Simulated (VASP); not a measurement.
# TiSeS (P3m1) in VASP: a series of runs

TiSeS is run at these levels: LDA; tasks: single point, relaxation of cell and atoms.

Program: VASP 6.6.1. These are calculated values, not measurements. Logs are shortened: lines on timing, memory, paths and dates and some standing lists are left out, and cuts for length are marked.

### 1 The cell of the first run

Symmetry: P3m1, No. 156, trigonal system. The conventional cell has a = 3.373 Å, b = 3.373 Å, c = 5.677 Å, α = 90.00°, β = 90.00°, γ = 120.00°. Ti (site symmetry 3m) has 3 S at 2.37 Å and 3 Se at 2.53 Å within 3.1 Å. Within 3.3 Å of Se (site symmetry 3m) lie 3 Ti at 2.53 Å. S (site symmetry 3m) has 3 Ti at 2.37 Å within 3.1 Å.

### 2 Single point, LDA

File INCAR:

```
SYSTEM = TiSeS
PREC     = Accurate       ! precision mode
ENCUT    = 520            ! plane-wave cutoff, eV
EDIFF    = 1E-6           ! SCF threshold, eV
ISMEAR   = 0              ! smearing method
SIGMA    = 0.1            ! smearing width, eV
LREAL    = .FALSE.        ! projectors in reciprocal space
LASPH    = .TRUE.         ! aspherical terms in the spheres
NELM     = 100            ! most SCF steps
ALGO     = Normal         ! electronic algorithm
ISIF     = 2              ! what is computed and relaxed
LWAVE    = .FALSE.        ! write WAVECAR
LCHARG   = .FALSE.        ! write CHGCAR
GGA      = CA             ! functional
NBANDS   = 19             ! bands
```

File KPOINTS:

```
regular mesh
0
G
  15 15 8
  0 0 0
```

File POSCAR:

```
TiSeS
1.0
    3.3725465972      0.0000000000      0.0000000000
   -1.6862732986      2.9207110287      0.0000000000
    0.0000000000      0.0000000000      5.6771930549
Ti Se S
1 1 1
Direct
    0.3333333333      0.6666666667      0.9851325562
    0.6666666667      0.3333333333      0.2682970469
    0.0000000000      0.0000000000      0.7465713869
```

Potentials or basis: VASP PAW LDA potentials, release 64 (Ti_sv, Se, S).

Command:

```sh
> cat potpaw_LDA.64/Ti_sv/POTCAR potpaw_LDA.64/Se/POTCAR potpaw_LDA.64/S/POTCAR > POTCAR
> mpirun -np 1 vasp_std > vasp.out
```

OUTCAR:

```text
SYSTEM = TiSeS
   PREC = Accurate
   ENCUT = 520
   EDIFF = 1E-6
   ISMEAR = 0
   LREAL = .FALSE.
   LASPH = .TRUE.
   NELM = 100
   ISIF = 2
   GGA = CA

 ion  position               nearest neighbor table
   1  0.333  0.667  0.985-   3 2.37   3 2.37   3 2.37   2 2.53   2 2.53   2 2.53
   2  0.667  0.333  0.268-   1 2.53   1 2.53   1 2.53
   3  0.000  0.000  0.747-   1 2.37   1 2.37   1 2.37

  LATTYP: Found a hexagonal cell.
 ALAT       =     3.3725465972
 C/A-ratio  =     1.6833549638

  Lattice vectors:

 A1 = (   3.3725465972,   0.0000000000,   0.0000000000)
 A2 = (  -1.6862732986,   2.9207110287,   0.0000000000)
 A3 = (   0.0000000000,   0.0000000000,   5.6771930549)

Analysis of symmetry for initial positions (statically):
=====================================================================
 Subroutine PRICEL returns:
 Original cell was already a primitive cell.

 Routine SETGRP: Setting up the symmetry group for a
 hexagonal supercell.

 Subroutine GETGRP returns: Found  6 space group operations
 (whereof  6 operations were pure point group operations)
 out of a pool of 24 trial point group operations.

The static configuration has the point symmetry C_3v.

Analysis of symmetry for dynamics (positions and initial velocities):
=====================================================================
 Subroutine PRICEL returns:
 Original cell was already a primitive cell.

 Routine SETGRP: Setting up the symmetry group for a
 hexagonal supercell.

 Subroutine GETGRP returns: Found  6 space group operations
 (whereof  6 operations were pure point group operations)
 out of a pool of 24 trial point group operations.

The dynamic configuration has the point symmetry C_3v.

 Subroutine INISYM returns: Found  6 space group operations
 (whereof  6 operations are pure point group operations),
 and found     1 'primitive' translations

----------------------------------------------------------------------------------------

                                     Primitive cell

  volume of cell :      55.9217

  direct lattice vectors                    reciprocal lattice vectors
     3.372546597  0.000000000  0.000000000     0.296511841  0.171191191  0.000000000
    -1.686273299  2.920711029  0.000000000     0.000000000  0.342382382  0.000000000
     0.000000000  0.000000000  5.677193055     0.000000000  0.000000000  0.176143385

  length of vectors
     3.372546597  3.372546597  5.677193055     0.342382382  0.342382382  0.176143385

  position of ions in fractional coordinates (direct lattice)
     0.333333333  0.666666667  0.985132556
     0.666666667  0.333333333  0.268297047
     0.000000000  0.000000000  0.746571387

  ion indices of the primitive-cell ions
   primitive index   ion index
                 1           1
                 2           2
                 3           3

----------------------------------------------------------------------------------------

 KPOINTS: regular mesh

Automatic generation of k-mesh.
 Grid dimensions read from file:
 generate k-points for:   15   15    8

 Generating k-lattice:

  Cartesian coordinates                     Fractional coordinates (reciprocal lattice)
     0.019767456  0.011412746  0.000000000     0.066666667  0.000000000  0.000000000
     0.000000000  0.022825492  0.000000000     0.000000000  0.066666667  0.000000000
     0.000000000  0.000000000  0.022017923     0.000000000  0.000000000  0.125000000

  Length of vectors
     0.022825492  0.022825492  0.022017923

  Shift w.r.t. Gamma in fractional coordinates (k-lattice)
     0.000000000  0.000000000  0.000000000

 Subroutine IBZKPT returns following result:
 ===========================================

 Found    192 irreducible k-points:

 Following reciprocal coordinates:
            Coordinates               Weight
  0.000000  0.000000  0.000000      1.000000
  0.066667  0.000000  0.000000      6.000000
  0.133333  0.000000  0.000000      6.000000
  0.200000 -0.000000  0.000000      6.000000
  0.266667  0.000000  0.000000      6.000000
  0.333333  0.000000  0.000000      6.000000
[... 16 lines left out ...]
  0.333333  0.200000  0.000000     12.000000
  0.400000  0.200000  0.000000      6.000000
 [... further k-points ...]
   k-points           NKPTS =    192   k-points in BZ     NKDIM =    192   number of bands    NBANDS=     19
   number of dos      NEDOS =    301   number of ions     NIONS =      3
   total plane-waves  NPLWV =  32928
   dimension x,y,z NGX =    28 NGY =   28 NGZ =   42
   dimension x,y,z NGXF=    56 NGYF=   56 NGZF=   84
   ions per type =               1   1   1
   NGX,Y,Z   is equivalent  to a cutoff of  13.80, 13.80, 12.30 a.u.
   NGXF,Y,Z  is equivalent  to a cutoff of  27.60, 27.60, 24.60 a.u.
 SYSTEM =  TiSeS
   PREC   = accura    normal or accurate (medium, high low for compatibility)
   ISTART =      0    job   : 0-new  1-cont  2-samecut
   ICHARG =      2    charge: 1-file 2-atom 10-const
   ISPIN  =      1    spin polarized calculation?
   LNONCOLLINEAR =      F non collinear calculations
   LSORBIT =      F    spin-orbit coupling
   LASPH  =      T    aspherical Exc in radial PAW
   ENCUT  =  520.0 eV  38.22 Ry    6.18 a.u.   6.27  6.27 10.56*2*pi/ulx,y,z
   NELM   =    100;   NELMIN=  2; NELMDL= -5     # of ELM steps
   EDIFF  = 0.1E-05   stopping-criterion for ELM
   LREAL  =      F    real-space projection
   EDIFFG = 0.1E-04   stopping-criterion for IOM
   NSW    =      0    number of steps for IOM
   IBRION =     -1    ionic relax: 0-MD 1-quasi-New 2-CG
   NFREE  =      0    steps in history (QN), initial steepest desc. (CG)
   ISIF   =      2    stress and relaxation
   ISYM   =      2    0-nonsym 1-usesym 2-fastsym
   POTIM  = 0.5000    time-step for ionic-motion
   TEBEG  =    0.0;   TEEND  =   0.0 temperature during run
   PSTRESS=    0.0 pullay stress
   NELECT =      24.0000    total number of electrons
   NUPDOWN=      -1.0000    fix difference up-down
   EMIN   =  10.00;   EMAX   =-10.00  energy-range for DOS
   EFERMI =   0.00;   METHOD = LEGACY
   ISMEAR =     0;   SIGMA  =   0.10  broadening in eV -4-tet -1-fermi 0-gaus
   EFERMI_NEDOS =   21; number of points for ismear=-14 and -15
   IALGO  =     38    algorithm
   IMIX   =      4    mixing-type and parameters
     AMIX     =   0.40;   BMIX     =  1.00
     AMIX_MAG =   1.60;   BMIX_MAG =  1.00
  volume/ion in A,a.u.               =      18.64       125.79
  Fermi-wavevector in a.u.,A,eV,Ry     =   1.234862  2.333551 20.747316  1.524885
  Thomas-Fermi vector in A             =   2.369535
   LORBIT       =      0    0 simple, 1 ext, 2 COOP (PROOUT), +10 PAW based schemes
   GGA     = CA    functional components
   LHFCALC =     F    Hartree Fock is set to
   AEXX    =    0.0000 exact exchange contribution
   IVDW    =     0    specifies the selected vdW correction
   LEPSILON=     F    determine dielectric tensor
   LRPA    =     F    only Hartree local field effects (RPA)
 non-spin polarized calculation
 Gauss-broadening in eV      SIGMA  =   0.10
  energy-cutoff  :      520.00
  volume of cell :       55.92
 maximum number of plane-waves:      1533
 NGX is ok and might be reduce to    28
   NGX = 13   NGY = 13   NGZ = 21

 number of electron      24.0000002 magnetization

 Free energy of the ion-electron system (eV)
  ---------------------------------------------------
  ext. energy  EPLUGINS =         0.00000000
  ---------------------------------------------------
  free energy    TOTEN  =       -21.19700934 eV

  energy without entropy =      -21.19261446  energy(sigma->0) =      -21.19481190

 E-fermi :   6.0058     XC(G=0): -10.8111

 val. band max:        6.0014990378   @ k =   0.0667   0.0667   0.0000
 cond. band min:       6.0107838767   @ k =   0.4667   0.0667   0.5000
 fundamental gap:      0.0092848388
 Fermi energy:         6.0057630563

 k-point     1 :       0.0000    0.0000    0.0000
  band No.  band energies     occupation
      1     -50.6741      2.00000
      2     -27.3178      2.00000
      3     -27.2747      2.00000
      4     -27.2747      2.00000
      5      -8.2962      2.00000
      6      -6.4516      2.00000
[... 11 lines left out ...]
     18      11.8836      0.00000
     19      12.8709      0.00000

 k-point     2 :       0.0667    0.0000    0.0000
  band No.  band energies     occupation
      1     -50.6734      2.00000
      2     -27.3163      2.00000
      3     -27.2815      2.00000
      4     -27.2762      2.00000
      5      -8.2385      2.00000
      6      -6.4348      2.00000
[... 11 lines left out ...]
     18      12.2506      0.00000
     19      13.1800      0.00000

 k-point     3 :       0.1333    0.0000    0.0000
  band No.  band energies     occupation
      1     -50.6715      2.00000
      2     -27.3124      2.00000
      3     -27.3008      2.00000
      4     -27.2806      2.00000
      5      -8.0692      2.00000
      6      -6.3870      2.00000
[... 11 lines left out ...]
     18      12.9665      0.00000
     19      13.8608      0.00000

 k-point     4 :       0.2000   -0.0000    0.0000
  band No.  band energies     occupation
      1     -50.6687      2.00000
      2     -27.3298      2.00000
      3     -27.3059      2.00000
      4     -27.2870      2.00000
      5      -7.8013      2.00000
      6      -6.3171      2.00000
[... 11 lines left out ...]
     18      13.4306      0.00000
     19      14.2962      0.00000

 k-point     5 :       0.2667    0.0000    0.0000
  band No.  band energies     occupation
      1     -50.6655      2.00000
      2     -27.3624      2.00000
      3     -27.2989      2.00000
      4     -27.2943      2.00000
      5      -7.4577      2.00000
      6      -6.2402      2.00000
[... 11 lines left out ...]
     18      13.3579      0.00000
     19      14.1673      0.00000
[... 334 lines left out ...]
      2     -27.3862      2.00000
      3     -27.3180      2.00000
      4     -27.2905      2.00000
      5      -6.9925      2.00000
      6      -6.1484      2.00000
[... 11 lines left out ...]
     18      13.5047      0.00000
     19      14.6976      0.00000

 k-point    22 :       0.2667    0.2000    0.0000
  band No.  band energies     occupation
      1     -50.6594      2.00000
      2     -27.4007      2.00000
      3     -27.3313      2.00000
      4     -27.2857      2.00000
      5      -6.6612      2.00000
      6      -6.1077      2.00000
[... 11 lines left out ...]
     18      12.8426      0.00000
     19      14.7266      0.00000

 k-point    23 :       0.3333    0.2000    0.0000
  band No.  band energies     occupation
      1     -50.6578      2.00000
      2     -27.4098      2.00000
      3     -27.3410      2.00000
      4     -27.2825      2.00000
      5      -6.3818      2.00000
      6      -6.1107      2.00000
[... 11 lines left out ...]
     18      12.4675      0.00000
     19      14.6418      0.00000

 k-point    24 :       0.4000    0.2000    0.0000
  band No.  band energies     occupation
      1     -50.6573      2.00000
      2     -27.4129      2.00000
      3     -27.3446      2.00000
      4     -27.2813      2.00000
      5      -6.2208      2.00000
      6      -6.1682      2.00000
[... 11 lines left out ...]
     18      12.3520      0.00000
     19      14.5941      0.00000

 [... further k-points ...]
[... 5 lines left out ...]
  --------------------------------------------------------------------------------------
  -------------------------------------------------------------------------------------
  Total        0.0535111      0.0535111      0.0783766     -0.0000000      0.0000000      0.0000000
  in kB        1.5331121      1.5331121      2.2455197     -0.0000000      0.0000000      0.0000000
  external PRESSURE =       1.7705813 kB  Pullay stress =       0.0000000 kB

 VOLUME and BASIS-vectors are now :
 -----------------------------------------------------------------------------
  energy-cutoff  :      520.00
  volume of cell :       55.92
      direct lattice vectors                 reciprocal lattice vectors
     3.372546597  0.000000000  0.000000000     0.296511841  0.171191191  0.000000000
    -1.686273299  2.920711029  0.000000000     0.000000000  0.342382382  0.000000000
     0.000000000  0.000000000  5.677193055     0.000000000  0.000000000  0.176143385

 POSITION                                       TOTAL-FORCE (eV/Angst)
 -----------------------------------------------------------------------------------
     -0.00000      1.94714      5.59279         0.000000      0.000000     -0.012115
      1.68627      0.97357      1.52317         0.000000     -0.000000      0.035264
      0.00000      0.00000      4.23843        -0.000000      0.000000     -0.023150
 -----------------------------------------------------------------------------------
    total drift:                                0.000000     -0.000000      0.000060

  FREE ENERGIE OF THE ION-ELECTRON SYSTEM (eV)
  ---------------------------------------------------
  free  energy   TOTEN  =       -21.1970093369 eV

  energy  without entropy=      -21.1926144610  energy(sigma->0) =      -21.19481190
```

Run time: 3.6 min. Hardware: 1 thread of AMD EPYC 7R43 (Zen 3), shared host; peak memory 0.3 GiB.

What came out:

```
Free energy            : -21.1970 eV
Pressure               : 0.2 GPa
Largest force          : 0.035 eV/Å
Band gap on the k mesh : zero (band 12 reaches 6.53 eV, above the bottom of band 13 at 5.81 eV)
```

Forces on the atoms (eV/Å):
```
Ti   0.000  0.000 -0.012
Se   0.000  0.000  0.035
S    0.000  0.000 -0.023
```

Levels at points of the mesh, in eV from the Fermi level:
```csv
k point,band 8,band 9,band 10,band 11,band 12,band 13,band 14,band 15,band 16,band 17
"(0.00, 0.00, 0.00)",-2.68,-2.68,0.03,0.52,0.52,0.65,0.65,0.90,3.59,3.59
"(0.00, 0.00, 0.50)",-2.92,-2.62,-2.62,0.36,0.36,0.50,0.50,1.51,4.05,4.05
```

### 3 Relaxation of cell and atoms, LDA

This run uses another cell than the first one, of 19.37 Å³/atom, 1.039 times its volume.

File INCAR:

```
SYSTEM = TiSeS
PREC = Accurate
ENCUT = 600
EDIFF = 1E-7
ISMEAR = 0
SIGMA = 0.1
LREAL = .FALSE.
LASPH = .TRUE.
NELM = 100
ALGO = Normal
ISIF = 3
LWAVE = .FALSE.
LCHARG = .FALSE.
GGA = CA
IBRION = 2
NSW = 70
EDIFFG = -0.005
```

File KPOINTS:

```
Automatic mesh
0
G
  15 15 8
  0 0 0
```

File POSCAR:

```
TiSeS
1.0
    3.4166405621      0.0000000000      0.0000000000
   -1.7083202810      2.9588975224      0.0000000000
    0.0000000000      0.0000000000      5.7484602068
Ti Se S
1 1 1
Direct
    0.3333333333      0.6666666667      0.9847888504
    0.6666666667      0.3333333333      0.2672110605
    0.0000000000      0.0000000000      0.7480010791
```

Potentials or basis: VASP PAW LDA potentials, release 64 (Ti_sv, Se, S).

Command:

```sh
> cat potpaw_LDA.64/Ti_sv/POTCAR potpaw_LDA.64/Se/POTCAR potpaw_LDA.64/S/POTCAR > POTCAR
> mpirun -np 1 vasp_std > vasp.out
```

Wall time 34 min (1 thread of AMD EPYC 7R43 (Zen 3), shared host); peak memory 0.35 GiB.

Results (log left out):

| Quantity | Value |
| --- | --- |
| Free energy | -21.1975 eV |
| Relaxed volume | 18.66 Å³/atom |
| Relaxed cell | a = 3.374 Å, b = 3.374 Å, c = 5.679 Å, α = 90.00°, β = 90.00°, γ = 120.00° |
| Space group after relaxing (to 0.05 Å) | P3m1 (No. 156) |
| Energy gained by relaxing | 6.5 meV/atom |
| Ionic steps | 15 |
| Pressure after relaxing | 0.0 GPa |
| Largest force after relaxing | 0.004 eV/Å |
| Band gap on the k mesh | zero (band 12 reaches 6.52 eV, above the bottom of band 13 at 5.80 eV) |

Forces on the atoms (eV/Å):
```
Ti   0.000  0.000  0.000
Se   0.000  0.000  0.004
S    0.000  0.000 -0.003
```

The path:
```
step  energy change (eV)  largest force (eV/Å)  pressure (GPa)  volume (Å³)
   1              0.0000                0.2974           -3.17        58.11
   2              0.0030                0.5201            3.58        54.94
   3             -0.0180                0.0801           -0.12        56.56
   4             -0.0180                0.0881           -0.05        56.53
   5             -0.0187                0.0583           -0.03        56.39
   6             -0.0191                0.0233            0.02        56.23
   7             -0.0191                0.0057           -0.09        56.24
   8             -0.0192                0.0122           -0.20        56.25
   9             -0.0192                0.0118           -0.19        56.23
  10             -0.0193                0.0103           -0.16        56.17
  11             -0.0194                0.0119           -0.08        56.05
  12             -0.0194                0.0137           -0.05        56.01
  13             -0.0194                0.0079           -0.01        55.99
  14             -0.0194                0.0080            0.02        55.97
  15             -0.0194                0.0036            0.00        55.98
```

Final structure:
```
Ti Se S
1.0
     3.37377    0.00000    0.00000
    -1.68689    2.92177    0.00000
     0.00000    0.00000    5.67880
Ti Se S
1 1 1
Direct
  0.33333 0.66667 0.98503
  0.66667 0.33333 0.26855
  0.00000 0.00000 0.74642
```

Levels at points of the mesh, in eV from the Fermi level:
```
           k point  band 8  band 9  band 10  band 11  band 12  band 13  band 14  band 15  band 16
(0.00, 0.00, 0.00)   -2.68   -2.68     0.03     0.52     0.52     0.65     0.65     0.90     3.58
(0.00, 0.00, 0.50)   -2.92   -2.62    -2.62     0.36     0.36     0.50     0.50     1.51     4.04
```
